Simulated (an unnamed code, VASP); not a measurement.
Al3Cu: VASP beside the unnamed code

```xyz
4
Lattice="3.8688 -0.0221 -0.0087 -0.0221 3.9266 -0.0449 -0.0087 -0.0449 3.9341" Properties=species:S:1:pos:R:3 pbc="T T T"
Al    0.0333    1.9444    1.8986
Al    1.8044    0.0908    2.0634
Al    1.9818    2.0014   -0.0946
Cu    0.0530   -0.0759    0.0094
```

Change from the starting cell: all atoms moved at random (sigma 0.1 Å), cell strained at random (1 %).

Alike in both runs: task single point; functional PBEsol; k mesh 8 × 8 × 8; occupations gaussian, width 0.1 eV; no spin polarisation.

|  | VASP | unnamed code |
| --- | --- | --- |
| version | VASP 6.6.1 | unnamed code |
| potentials or method | VASP PAW PBE potentials, release 64 (Al, Cu), cutoff 520 eV | scalar-relativistic, plane waves, PAW |
| valence electrons in the cell | 20 | 28 |

```csv
,VASP,unnamed code,unnamed code less VASP
gap on the k mesh at the Fermi level (eV),none,none,-
pressure (GPa),0.4,0.3,-0.15
"traceless stress, the component that is largest in VASP (GPa)",-1.34,-1.33,+0.006
rms of the force components (eV/Å),0.493,0.490,-0.0033
```

VASP's potentials were made for PBE, not for PBEsol. Atom by atom the forces differ by 0.004 eV/Å (rms over components). A gap of «none» marks a metal or a gap that the smearing closes. With one functional, cell and mesh, what is left measures potentials, basis and numerics. VASP's potentials hold 20 valence electrons a cell and the unnamed code's 28, so a difference there can come from the potentials and not from the codes.
